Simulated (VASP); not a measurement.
# CoO (R-3m) in VASP: single point with LDA

Aim: the single point of CoO with LDA.

Program: VASP 6.6.1. These are calculated values, not measurements. Logs are shortened: lines on timing, memory, paths and dates and some standing lists are left out, and cuts for length are marked.

### 1 The cell of the first run

Symmetry: R-3m, No. 166, trigonal system. Conventional cell: a = 3.011 Å, b = 3.011 Å, c = 7.320 Å, α = 90.00°, β = 90.00°, γ = 120.00°. Co (site symmetry -3m) has 6 O at 2.12 Å within 2.8 Å. O (site symmetry -3m) has 6 Co at 2.12 Å within 2.8 Å.

### 2 Single point, LDA, collinear spin, zero start

Contents of INCAR:

```
PREC = Accurate ; ENCUT = 600
EDIFF = 1E-6 ; ISMEAR = -1
SIGMA = 0.01 ; LREAL = F
LASPH = T ; NELM = 200
ALGO = Normal ; ISIF = 2
LWAVE = F ; LCHARG = F
ISPIN = 2 ; MAGMOM = 0 0
LORBIT = 11 ; NUPDOWN = 0.0
LMAXMIX = 4 ; NBANDS = 18
GGA_COMPAT = F
```

Contents of KPOINTS:

```
regular mesh
0
Gamma
  5 5 5
```

Contents of POSCAR:

```
CoO
1.0
    1.5054695400      0.8691832500      2.4399269100
   -1.5054695400      0.8691832500      2.4399269100
    0.0000000000     -1.7383664900      2.4399269100
Co O
1 1
Direct
    0.0000000000      0.0000000000      0.0000000000
    0.5000000000      0.5000000000      0.5000000000
```

Potentials or basis: VASP PAW LDA potentials, release 64 (Co, O).

Run with:

```
$ cat potpaw_LDA.64/Co/POTCAR potpaw_LDA.64/O/POTCAR > POTCAR
$ mpirun -np 1 vasp_std > vasp.out
```

OUTCAR:

```text
PREC = Accurate
   ENCUT = 600
   EDIFF = 1E-6
   ISMEAR = -1
   LREAL = F
   LASPH = T
   NELM = 200
   ISIF = 2
   ISPIN = 2
   LORBIT = 11
   NUPDOWN = 0.0

 ion  position               nearest neighbor table
   1  0.000  0.000  0.000-   2 2.12   2 2.12   2 2.12   2 2.12   2 2.12   2 2.12
   2  0.500  0.500  0.500-   1 2.12   1 2.12   1 2.12   1 2.12   1 2.12   1 2.12

  LATTYP: Found a trigonal (rhomboedric) cell.
 ALAT       =     2.9958573697
 COS(alpha) =     0.4949531381

  Lattice vectors:

 A1 = (   1.5054695400,   0.8691832500,   2.4399269100)
 A2 = (  -1.5054695400,   0.8691832500,   2.4399269100)
 A3 = (   0.0000000000,  -1.7383664900,   2.4399269100)

Analysis of symmetry for initial positions (statically):
=====================================================================
 Subroutine PRICEL returns:
 Original cell was already a primitive cell.

 Routine SETGRP: Setting up the symmetry group for a
 trigonal (rhombohedral) supercell.

 Subroutine GETGRP returns: Found 12 space group operations
 (whereof 12 operations were pure point group operations)
 out of a pool of 12 trial point group operations.

The static configuration has the point symmetry D_3d.

Analysis of symmetry for dynamics (positions and initial velocities):
=====================================================================
 Subroutine PRICEL returns:
 Original cell was already a primitive cell.

 Routine SETGRP: Setting up the symmetry group for a
 trigonal (rhombohedral) supercell.

 Subroutine GETGRP returns: Found 12 space group operations
 (whereof 12 operations were pure point group operations)
 out of a pool of 12 trial point group operations.

The dynamic configuration has the point symmetry D_3d.

Analysis of structural, dynamic, and magnetic symmetry:
=====================================================================
 Subroutine PRICEL returns:
 Original cell was already a primitive cell.

 Routine SETGRP: Setting up the symmetry group for a
 trigonal (rhombohedral) supercell.

 Subroutine GETGRP returns: Found 12 space group operations
 (whereof 12 operations were pure point group operations)
 out of a pool of 12 trial point group operations.

The overall configuration has the point symmetry D_3d.

 Subroutine INISYM returns: Found 12 space group operations
 (whereof 12 operations are pure point group operations),
 and found     1 'primitive' translations

----------------------------------------------------------------------------------------

                                     Primitive cell

  volume of cell :      19.1563

  direct lattice vectors                    reciprocal lattice vectors
     1.505469540  0.869183250  2.439926910     0.332122296  0.191750896  0.136616114
    -1.505469540  0.869183250  2.439926910    -0.332122296  0.191750896  0.136616114
     0.000000000 -1.738366490  2.439926910     0.000000000 -0.383501793  0.136616115

  length of vectors
     2.995857370  2.995857370  2.995857370     0.407108816  0.407108816  0.407108816

  position of ions in fractional coordinates (direct lattice)
     0.000000000  0.000000000  0.000000000
     0.500000000  0.500000000  0.500000000

  ion indices of the primitive-cell ions
   primitive index   ion index
                 1           1
                 2           2

----------------------------------------------------------------------------------------

 KPOINTS: regular mesh

Automatic generation of k-mesh.
 Grid dimensions read from file:
 generate k-points for:    5    5    5

 Generating k-lattice:

  Cartesian coordinates                     Fractional coordinates (reciprocal lattice)
     0.066424459  0.038350179  0.027323223     0.200000000 -0.000000000  0.000000000
    -0.066424459  0.038350179  0.027323223    -0.000000000  0.200000000  0.000000000
     0.000000000 -0.076700359  0.027323223     0.000000000  0.000000000  0.200000000

  Length of vectors
     0.081421763  0.081421763  0.081421763

  Shift w.r.t. Gamma in fractional coordinates (k-lattice)
     0.000000000  0.000000000  0.000000000

 Subroutine IBZKPT returns following result:
 ===========================================

 Found     19 irreducible k-points:

 Following reciprocal coordinates:
            Coordinates               Weight
  0.000000  0.000000  0.000000      1.000000
  0.200000  0.000000  0.000000      6.000000
  0.400000  0.000000  0.000000      6.000000
  0.200000  0.200000  0.000000      6.000000
  0.400000  0.200000  0.000000     12.000000
 -0.400000  0.200000 -0.000000     12.000000
[... 11 lines left out ...]
  0.400000  0.400000  0.400000      2.000000
 -0.400000  0.400000  0.400000      6.000000
   k-points           NKPTS =     19   k-points in BZ     NKDIM =     19   number of bands    NBANDS=     18
   number of dos      NEDOS =    301   number of ions     NIONS =      2
   total plane-waves  NPLWV =  13824
   dimension x,y,z NGX =    24 NGY =   24 NGZ =   24
   dimension x,y,z NGXF=    48 NGYF=   48 NGZF=   48
   ions per type =               1   1
   NGX,Y,Z   is equivalent  to a cutoff of  13.32, 13.32, 13.32 a.u.
   NGXF,Y,Z  is equivalent  to a cutoff of  26.64, 26.64, 26.64 a.u.
 SYSTEM =  unknown system
   PREC   = accura    normal or accurate (medium, high low for compatibility)
   ISTART =      0    job   : 0-new  1-cont  2-samecut
   ICHARG =      2    charge: 1-file 2-atom 10-const
   ISPIN  =      2    spin polarized calculation?
   LNONCOLLINEAR =      F non collinear calculations
   LSORBIT =      F    spin-orbit coupling
   LASPH  =      T    aspherical Exc in radial PAW
   ENCUT  =  600.0 eV  44.10 Ry    6.64 a.u.   5.98  5.98  5.98*2*pi/ulx,y,z
   NELM   =    200;   NELMIN=  2; NELMDL= -5     # of ELM steps
   EDIFF  = 0.1E-05   stopping-criterion for ELM
   LREAL  =      F    real-space projection
   EDIFFG = 0.1E-04   stopping-criterion for IOM
   NSW    =      0    number of steps for IOM
   IBRION =     -1    ionic relax: 0-MD 1-quasi-New 2-CG
   NFREE  =      0    steps in history (QN), initial steepest desc. (CG)
   ISIF   =      2    stress and relaxation
   ISYM   =      2    0-nonsym 1-usesym 2-fastsym
   POTIM  = 0.5000    time-step for ionic-motion
   TEBEG  =    0.0;   TEEND  =   0.0 temperature during run
   PSTRESS=    0.0 pullay stress
   NELECT =      15.0000    total number of electrons
   NUPDOWN=       0.0000    fix difference up-down
   EMIN   =  10.00;   EMAX   =-10.00  energy-range for DOS
   EFERMI =   0.00;   METHOD = LEGACY
   ISMEAR =    -1;   SIGMA  =   0.01  broadening in eV -4-tet -1-fermi 0-gaus
   EFERMI_NEDOS =   21; number of points for ismear=-14 and -15
   IALGO  =     38    algorithm
   IMIX   =      4    mixing-type and parameters
     AMIX     =   0.40;   BMIX     =  1.00
     AMIX_MAG =   1.60;   BMIX_MAG =  1.00
  volume/ion in A,a.u.               =       9.58        64.64
  Fermi-wavevector in a.u.,A,eV,Ry     =   1.508927  2.851458 30.978555  2.276860
  Thomas-Fermi vector in A             =   2.619316
   LORBIT       =     11    0 simple, 1 ext, 2 COOP (PROOUT), +10 PAW based schemes
   GGA     = CA    functional components
   LHFCALC =     F    Hartree Fock is set to
   AEXX    =    0.0000 exact exchange contribution
   IVDW    =     0    specifies the selected vdW correction
   LEPSILON=     F    determine dielectric tensor
   LRPA    =     F    only Hartree local field effects (RPA)
 spin polarized calculation
  energy-cutoff  :      600.00
  volume of cell :       19.16
 maximum number of plane-waves:       651
   NGX = 11   NGY = 11   NGZ = 11

 number of electron      15.0000007 magnetization      -0.0000000

 number of electron      15.0000006 magnetization       0.0000000

 Free energy of the ion-electron system (eV)
  ---------------------------------------------------
  ext. energy  EPLUGINS =         0.00000000
  ---------------------------------------------------
  free energy    TOTEN  =       -14.33669049 eV

  energy without entropy =      -14.33242796  energy(sigma->0) =      -14.33455922

 E-fermi :   7.4156     XC(G=0): -12.9535

 val. band max:        7.4077320341   @ k =  -0.4000  -0.4000   0.2000
 cond. band min:       7.4160994447   @ k =   0.4000   0.4000   0.0000
 fundamental gap:      0.0083674106
 Fermi energy:         7.4159001141

 spin component 1

 k-point     1 :       0.0000    0.0000    0.0000
  band No.  band energies     occupation
      1     -12.6333      1.00000
      2       4.1024      1.00000
      3       4.1024      1.00000
      4       4.1498      1.00000
      5       6.1626      1.00000
      6       6.1626      1.00000
[... 10 lines left out ...]
     17      29.7247      0.00000
     18      32.9836      0.00000
[... 358 lines left out ...]
 k-point    19 :      -0.4000    0.4000    0.4000
  band No.  band energies     occupation
      1     -11.3210      1.00000
      2       0.0630      1.00000
      3       1.7089      1.00000
      4       2.0941      1.00000
      5       6.8699      1.00000
      6       7.0783      1.00000
[... 10 lines left out ...]
     17      35.8539      0.00000
     18      37.3525      0.00000
 Fermi energy:         7.4155854623

 spin component 2

 k-point     1 :       0.0000    0.0000    0.0000
  band No.  band energies     occupation
      1     -12.6335      1.00000
      2       4.1021      1.00000
      3       4.1021      1.00000
      4       4.1495      1.00000
      5       6.1650      1.00000
      6       6.1650      1.00000
[... 10 lines left out ...]
     17      29.7248      0.00000
     18      32.9825      0.00000
[... 358 lines left out ...]
 k-point    19 :      -0.4000    0.4000    0.4000
  band No.  band energies     occupation
      1     -11.3213      1.00000
      2       0.0629      1.00000
      3       1.7084      1.00000
      4       2.0930      1.00000
      5       6.8715      1.00000
      6       7.0809      1.00000
[... 10 lines left out ...]
     17      35.8536      0.00000
     18      37.3516      0.00000

------------------------ aborting loop because EDIFF is reached ----------------------------------------

  FORCE on cell =-STRESS in cart. coord.  units (eV):
  Direction    XX          YY          ZZ          XY          YZ          ZX
  --------------------------------------------------------------------------------------
  -------------------------------------------------------------------------------------
  Total       -4.0939083     -4.0939083     -4.0528865      0.0000000     -0.0000000      0.0000000
  in kB     -342.4027979   -342.4027999   -338.9718549      0.0000000     -0.0000005      0.0000000
  external PRESSURE =    -341.2591509 kB  Pullay stress =       0.0000000 kB

 VOLUME and BASIS-vectors are now :
 -----------------------------------------------------------------------------
  energy-cutoff  :      600.00
  volume of cell :       19.16
      direct lattice vectors                 reciprocal lattice vectors
     1.505469540  0.869183250  2.439926910     0.332122296  0.191750896  0.136616114
    -1.505469540  0.869183250  2.439926910    -0.332122296  0.191750896  0.136616114
     0.000000000 -1.738366490  2.439926910     0.000000000 -0.383501793  0.136616115

 POSITION                                       TOTAL-FORCE (eV/Angst)
 -----------------------------------------------------------------------------------
      0.00000      0.00000      0.00000         0.000000      0.000000     -0.000000
      0.00000      0.00000      3.65989        -0.000000     -0.000000      0.000000
 -----------------------------------------------------------------------------------
    total drift:                               -0.000000      0.000000     -0.000000

  FREE ENERGIE OF THE ION-ELECTRON SYSTEM (eV)
  ---------------------------------------------------
  free  energy   TOTEN  =       -14.3366904856 eV

  energy  without entropy=      -14.3324279594  energy(sigma->0) =      -14.33455922

 total charge

# of ion       s       p       d       tot
------------------------------------------
    1        0.287   0.331   7.331   7.949
    2        1.554   3.319   0.000   4.873
--------------------------------------------------
tot          1.840   3.650   7.331  12.822

 magnetization (x)

# of ion       s       p       d       tot
------------------------------------------
    1       -0.000  -0.000   0.000   0.000
    2       -0.000   0.000   0.000  -0.000
--------------------------------------------------
tot         -0.001   0.000   0.000   0.000
```

Run time: 7.7 s. Hardware: 1 thread of Intel Xeon 8481C, shared host; peak memory 0.14 GiB.

What came out:

- Free energy: -14.3367 eV
- Pressure: -34.1 GPa
- Net moment: 0.00 μB per cell
- Valence electrons inside the program's atomic spheres: Co 7.95; O 4.87

Caveat: the k points lie up to 0.51 Å⁻¹ apart; the total moment is fixed, so each spin has its own Fermi level.
